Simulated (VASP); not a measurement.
# La3N2 in VASP: notebook, part 2 of 2

VASP 6.6.1. Earlier steps stand in the parts before.

## Step 3: Single point, PBE

File INCAR:

```
PREC = Accurate ; ENCUT = 520
EDIFF = 1E-7 ; ISMEAR = 0
SIGMA = 0.1 ; LREAL = F
LASPH = T ; NELM = 100
ALGO = Normal ; ISIF = 2
LWAVE = F ; LCHARG = F
GGA = PE ; NBANDS = 30
```

File KPOINTS:

```
Automatic mesh
0
Gamma
  6 6 6
```

File POSCAR:

```
La3N2
1.0
   -1.8438963171      2.6890635083      5.6710647065
    1.8438963171     -2.6890635083      5.6710647065
    1.8438963171      2.6890635083     -5.6710647065
La N
3 2
Direct
    0.3187621230      0.3187621230      0.0000000000
    0.6812378770      0.6812378770      0.0000000000
    0.0000000000      0.0000000000      0.0000000000
    0.1698916084      0.6698916084      0.5000000000
    0.8301083916      0.3301083916      0.5000000000
```

Potentials or basis: VASP PAW PBE potentials, release 64 (La, N).

The run is started by

```bash
$ cat potpaw_PBE.64/La/POTCAR potpaw_PBE.64/N/POTCAR > POTCAR
$ mpirun -np 1 vasp_std > vasp.out
```

OUTCAR:

```text
PREC = Accurate
   ENCUT = 520
   EDIFF = 1E-7
   ISMEAR = 0
   LREAL = F
   LASPH = T
   NELM = 100
   ISIF = 2
   GGA = PE

 ion  position               nearest neighbor table
   1  0.319  0.319  0.000-   4 2.50   4 2.50   5 2.69   5 2.69   2 3.61   2 3.61   2 3.61   2 3.61
                             3 3.62
   2  0.681  0.681  0.000-   5 2.50   5 2.50   4 2.69   4 2.69   1 3.61   1 3.61   1 3.61   1 3.61
                             3 3.62
   3  0.000  0.000  0.000-   4 2.67   5 2.67   4 2.67   5 2.67   2 3.62   1 3.62
   4  0.170  0.670  0.500-   1 2.50   1 2.50   3 2.67   3 2.67   2 2.69   2 2.69
   5  0.830  0.330  0.500-   2 2.50   2 2.50   3 2.67   3 2.67   1 2.69   1 2.69

  LATTYP: Found a body centered orthorhombic cell.
 ALAT       =     3.6877926342
 B/A-ratio  =     1.4583593900
 C/A-ratio  =     3.0755876314

  Lattice vectors:

 A1 = (  -1.8438963171,   2.6890635083,   5.6710647065)
 A2 = (   1.8438963171,  -2.6890635083,   5.6710647065)
 A3 = (   1.8438963171,   2.6890635083,  -5.6710647065)

Analysis of symmetry for initial positions (statically):
=====================================================================
 Subroutine PRICEL returns:
 Original cell was already a primitive cell.

 Routine SETGRP: Setting up the symmetry group for a
 body centered orthorhombic supercell.

 Subroutine GETGRP returns: Found  8 space group operations
 (whereof  8 operations were pure point group operations)
 out of a pool of  8 trial point group operations.

The static configuration has the point symmetry D_2h.

Analysis of symmetry for dynamics (positions and initial velocities):
=====================================================================
 Subroutine PRICEL returns:
 Original cell was already a primitive cell.

 Routine SETGRP: Setting up the symmetry group for a
 body centered orthorhombic supercell.

 Subroutine GETGRP returns: Found  8 space group operations
 (whereof  8 operations were pure point group operations)
 out of a pool of  8 trial point group operations.

The dynamic configuration has the point symmetry D_2h.

 Subroutine INISYM returns: Found  8 space group operations
 (whereof  8 operations are pure point group operations),
 and found     1 'primitive' translations

----------------------------------------------------------------------------------------

                                     Primitive cell

  volume of cell :     112.4766

  direct lattice vectors                    reciprocal lattice vectors
    -1.843896317  2.689063508  5.671064707     0.000000000  0.185938338  0.088166866
     1.843896317 -2.689063508  5.671064707     0.271164921  0.000000000  0.088166866
     1.843896317  2.689063508 -5.671064707     0.271164921  0.185938338  0.000000000

  length of vectors
     6.541558766  6.541558766  6.541558766     0.205782560  0.285138231  0.328790937

  position of ions in fractional coordinates (direct lattice)
     0.318762123  0.318762123  0.000000000
     0.681237877  0.681237877  0.000000000
     0.000000000  0.000000000  0.000000000
[... 33 lines left out ...]
 ===========================================

 Found     46 irreducible k-points:

 Following reciprocal coordinates:
            Coordinates               Weight
  0.000000  0.000000  0.000000      1.000000
  0.166667  0.000000  0.000000      4.000000
  0.333333  0.000000  0.000000      4.000000
  0.500000  0.000000  0.000000      2.000000
  0.000000  0.166667  0.000000      4.000000
  0.166667  0.166667  0.000000      8.000000
[... 16 lines left out ...]
 -0.166667  0.166667  0.166667      2.000000
  0.166667  0.333333  0.166667      4.000000
 [... further k-points ...]
   k-points           NKPTS =     46   k-points in BZ     NKDIM =     46   number of bands    NBANDS=     30
   number of dos      NEDOS =    301   number of ions     NIONS =      5
   total plane-waves  NPLWV = 125000
   dimension x,y,z NGX =    50 NGY =   50 NGZ =   50
   dimension x,y,z NGXF=   100 NGYF=  100 NGZF=  100
   ions per type =               3   2
   NGX,Y,Z   is equivalent  to a cutoff of  12.71, 12.71, 12.71 a.u.
   NGXF,Y,Z  is equivalent  to a cutoff of  25.41, 25.41, 25.41 a.u.
 SYSTEM =  unknown system
   PREC   = accura    normal or accurate (medium, high low for compatibility)
   ISTART =      0    job   : 0-new  1-cont  2-samecut
   ICHARG =      2    charge: 1-file 2-atom 10-const
   ISPIN  =      1    spin polarized calculation?
   LNONCOLLINEAR =      F non collinear calculations
   LSORBIT =      F    spin-orbit coupling
   LASPH  =      T    aspherical Exc in radial PAW
   ENCUT  =  520.0 eV  38.22 Ry    6.18 a.u.  12.16 12.16 12.16*2*pi/ulx,y,z
   NELM   =    100;   NELMIN=  2; NELMDL= -5     # of ELM steps
   EDIFF  = 0.1E-06   stopping-criterion for ELM
   LREAL  =      F    real-space projection
   EDIFFG = 0.1E-05   stopping-criterion for IOM
   NSW    =      0    number of steps for IOM
   IBRION =     -1    ionic relax: 0-MD 1-quasi-New 2-CG
   NFREE  =      0    steps in history (QN), initial steepest desc. (CG)
   ISIF   =      2    stress and relaxation
   ISYM   =      2    0-nonsym 1-usesym 2-fastsym
   POTIM  = 0.5000    time-step for ionic-motion
   TEBEG  =    0.0;   TEEND  =   0.0 temperature during run
   PSTRESS=    0.0 pullay stress
   NELECT =      43.0000    total number of electrons
   NUPDOWN=      -1.0000    fix difference up-down
   EMIN   =  10.00;   EMAX   =-10.00  energy-range for DOS
   EFERMI =   0.00;   METHOD = LEGACY
   ISMEAR =     0;   SIGMA  =   0.10  broadening in eV -4-tet -1-fermi 0-gaus
   EFERMI_NEDOS =   21; number of points for ismear=-14 and -15
   IALGO  =     38    algorithm
   IMIX   =      4    mixing-type and parameters
     AMIX     =   0.40;   BMIX     =  1.00
     AMIX_MAG =   1.60;   BMIX_MAG =  1.00
  volume/ion in A,a.u.               =      22.50       151.81
  Fermi-wavevector in a.u.,A,eV,Ry     =   1.188165  2.245307 19.207851  1.411737
  Thomas-Fermi vector in A             =   2.324301
   LORBIT       =      0    0 simple, 1 ext, 2 COOP (PROOUT), +10 PAW based schemes
   GGA     = PE    functional components
   LHFCALC =     F    Hartree Fock is set to
   AEXX    =    0.0000 exact exchange contribution
   IVDW    =     0    specifies the selected vdW correction
   LEPSILON=     F    determine dielectric tensor
   LRPA    =     F    only Hartree local field effects (RPA)
 non-spin polarized calculation
 Gauss-broadening in eV      SIGMA  =   0.10
  energy-cutoff  :      520.00
  volume of cell :      112.48
 maximum number of plane-waves:      3044
 NGX is ok and might be reduce to    50
   NGX = 25   NGY = 25   NGZ = 25

 number of electron      43.0000000 magnetization

 Free energy of the ion-electron system (eV)
  ---------------------------------------------------
  ext. energy  EPLUGINS =         0.00000000
  ---------------------------------------------------
  free energy    TOTEN  =       -36.59741624 eV

  energy without entropy =      -36.57950737  energy(sigma->0) =      -36.58846180

 E-fermi :   8.6041     XC(G=0): -10.2240

 val. band max:        8.5978094406   @ k =  -0.0000   0.5000   0.0000
 cond. band min:       8.6081010233   @ k =   0.5000   0.5000   0.0000
 fundamental gap:      0.0102915828
 Fermi energy:         8.6041200270

 k-point     1 :       0.0000    0.0000    0.0000
  band No.  band energies     occupation
      1     -23.9058      2.00000
      2     -23.6727      2.00000
      3     -23.5314      2.00000
      4      -8.6643      2.00000
      5      -8.0734      2.00000
      6      -8.0701      2.00000
[... 781 lines left out ...]
     29      10.8653      0.00000
     30      11.0102      0.00000

 [... further k-points ...]

------------------------ aborting loop because EDIFF is reached ----------------------------------------

  FORCE on cell =-STRESS in cart. coord.  units (eV):
  Direction    XX          YY          ZZ          XY          YZ          ZX
  --------------------------------------------------------------------------------------
  -------------------------------------------------------------------------------------
  Total       -0.1009298     -0.1125358     -0.0638427      0.0000000      0.0000000      0.0000000
  in kB       -1.4376979     -1.6030205     -0.9094106      0.0000000      0.0000000      0.0000000
  external PRESSURE =      -1.3167097 kB  Pullay stress =       0.0000000 kB

 VOLUME and BASIS-vectors are now :
 -----------------------------------------------------------------------------
  energy-cutoff  :      520.00
  volume of cell :      112.48
      direct lattice vectors                 reciprocal lattice vectors
    -1.843896317  2.689063508  5.671064707     0.000000000  0.185938338  0.088166866
     1.843896317 -2.689063508  5.671064707     0.271164921  0.000000000  0.088166866
     1.843896317  2.689063508 -5.671064707     0.271164921  0.185938338  0.000000000

 POSITION                                       TOTAL-FORCE (eV/Angst)
 -----------------------------------------------------------------------------------
      0.00000      0.00000      3.61544        -0.000000     -0.000000     -0.016280
      0.00000      0.00000      7.72669         0.000000      0.000000      0.016280
      0.00000      0.00000      0.00000         0.000000     -0.000000      0.000000
      1.84390      0.00000      1.92693         0.000000     -0.000000      0.030942
     -0.00000      2.68906      3.74413        -0.000000     -0.000000     -0.030942
 -----------------------------------------------------------------------------------
    total drift:                               -0.000000     -0.000000      0.000000

  FREE ENERGIE OF THE ION-ELECTRON SYSTEM (eV)
  ---------------------------------------------------
  free  energy   TOTEN  =       -36.5974162392 eV

  energy  without entropy=      -36.5795073670  energy(sigma->0) =      -36.58846180
```

OSZICAR:

```text
N       E                     dE             d eps       ncg     rms          rms(c)
DAV:   1     0.542574324040E+03    0.54257E+03   -0.14932E+04  2760   0.206E+03
DAV:   2     0.997491546624E+02   -0.44283E+03   -0.43033E+03  3864   0.376E+02
DAV:   3    -0.197598670424E+02   -0.11951E+03   -0.11646E+03  4642   0.200E+02
DAV:   4    -0.413944962098E+02   -0.21635E+02   -0.21367E+02  5344   0.887E+01
DAV:   5    -0.428070840657E+02   -0.14126E+01   -0.14042E+01  5488   0.282E+01    0.136E+01
DAV:   6    -0.369769290025E+02    0.58302E+01   -0.68277E+01  4760   0.351E+01    0.786E+00
DAV:   7    -0.366128324659E+02    0.36410E+00   -0.90977E+00  5152   0.238E+01    0.348E+00
DAV:   8    -0.366163583511E+02   -0.35259E-02   -0.80821E-01  5472   0.587E+00    0.125E+00
DAV:   9    -0.365973668089E+02    0.18992E-01   -0.23015E-01  5464   0.245E+00    0.415E-01
DAV:  10    -0.365977620859E+02   -0.39528E-03   -0.34702E-02  5080   0.114E+00    0.188E-01
DAV:  11    -0.365974020156E+02    0.36007E-03   -0.34205E-03  5032   0.467E-01    0.915E-02
DAV:  12    -0.365974095099E+02   -0.74943E-05   -0.12698E-03  5336   0.191E-01    0.191E-02
DAV:  13    -0.365974150141E+02   -0.55042E-05   -0.76539E-05  5248   0.707E-02    0.835E-03
DAV:  14    -0.365974161021E+02   -0.10880E-05   -0.56986E-06  5432   0.204E-02    0.369E-03
DAV:  15    -0.365974162721E+02   -0.16993E-06   -0.23489E-06  5176   0.975E-03    0.100E-03
DAV:  16    -0.365974162392E+02    0.32878E-07   -0.53302E-07  3816   0.541E-03
   1 F= -.36597416E+02 E0= -.36588462E+02  d E =-.179089E-01
```

stdout:

```text
POSCAR found type information on POSCAR LaN
 POSCAR found :  2 types and       5 ions
 scaLAPACK will be used
 LDA part: xc-table for (Slater+PW92), standard interpolation
 POSCAR, INCAR and KPOINTS ok, starting setup
 FFT: planning ... GRIDC
 FFT: planning ... GRID_SOFT
 FFT: planning ... GRID
 WAVECAR not read
 entering main loop
```

Wall time 8.1 min (1 thread of Intel Xeon Platinum 8488C (Sapphire Rapids), shared host); peak memory 0.44 GiB.

Results:

* Free energy: -36.5974 eV
* Pressure: -0.1 GPa
* Largest force: 0.031 eV/Å
* Band gap on the k mesh: zero (an odd number of electrons rules out a gap without spin polarisation)

Forces on the atoms (eV/Å):
```
La   0.000  0.000 -0.016
La   0.000  0.000  0.016
La   0.000  0.000  0.000
N    0.000  0.000  0.031
N    0.000  0.000 -0.031
```

Levels at points of the mesh, in eV from the Fermi level:
```tsv
k point	band 20	band 21	band 22	band 23	band 24	band 25
(0.00, 0.00, 0.00)	-1.67	-1.54	0.73	1.02	1.38	1.53
(0.50, 0.00, 0.00)	-2.32	-0.11	-0.08	0.76	0.80	1.19
(0.00, 0.50, 0.00)	-1.67	-1.23	-0.51	-0.01	0.76	1.43
(0.50, 0.50, 0.00)	-2.04	0.00	0.66	0.77	1.09	1.47
(0.50, 0.50, 0.50)	-1.41	-1.39	-0.72	0.85	0.85	1.36
```

Caveat: spin-orbit coupling is left out, which moves the levels of the heavy elements.

The gap in the log of VASP goes by the Fermi energy; the results here count the filled bands.